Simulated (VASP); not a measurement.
Wanted: the native input for a VASP 6.6.1 run.

```yaml
Task: single point
Functional: LDA
Potentials_or_basis: VASP PAW LDA potentials, release 64 (Hg, Te)
Cutoff: 520 eV
k_mesh: 4 × 4 × 4
Occupations: fermi-dirac, width 0.1 eV
Spin: no spin polarisation
Dipole_correction: no
Further_INCAR_settings: ALGO = Normal; EDIFF = 1e-06; NBANDS = 26
```

The structure of HgTe lies in POSCAR:

```
HgTe
1.0
    2.9925180000     -3.4669290000      0.0000000000
    2.9925180000      3.4669290000      0.0000000000
    0.0000000000      0.0000000000      5.7981570000
Hg Te
2 2
Direct
    0.3430500000      0.6569500000      0.7500000000
    0.6569500000      0.3430500000      0.2500000000
    0.7889860843      0.2193680843      0.7500000000
    0.2151910000      0.7848090000      0.2500000000
```

These files were run (other wordings do the same):

INCAR

```
PREC     = Accurate       # precision mode
ENCUT    = 520            # plane-wave cutoff, eV
EDIFF    = 1E-6           # SCF threshold, eV
ISMEAR   = -1             # smearing method
SIGMA    = 0.1            # smearing width, eV
LREAL    = F              # projectors in reciprocal space
LASPH    = T              # aspherical terms in the spheres
NELM     = 60             # most SCF steps
ALGO     = Normal         # electronic algorithm
ISIF     = 2              # what is computed and relaxed
LWAVE    = F              # write WAVECAR
LCHARG   = T              # write CHGCAR
GGA      = CA             # functional
LELF     = T              # ELF
LVHAR    = T            
NBANDS   = 26             # bands
```

KPOINTS

```
regular mesh
0
Gamma
  4 4 4
```

Potentials or basis: VASP PAW LDA potentials, release 64 (Hg, Te).

The run is started by

```bash
$ cat potpaw_LDA.64/Hg/POTCAR potpaw_LDA.64/Te/POTCAR > POTCAR
$ mpirun -np 1 vasp_std > vasp.out
```

Results of the run:

```json
{"Pressure": "-4.6 GPa", "Largest force": "0.222 eV/Å", "Band gap on the k mesh": "zero (band 18 reaches 4.03 eV, above the bottom of band 19 at 1.99 eV)"}
```

Caveat: spin-orbit coupling is left out, which moves the levels of the heavy elements.

Wall time 49 s on 1 thread of Intel(R) Xeon(R) 6975P-C (Granite Rapids), on a shared host, peak memory 0.24 GiB.
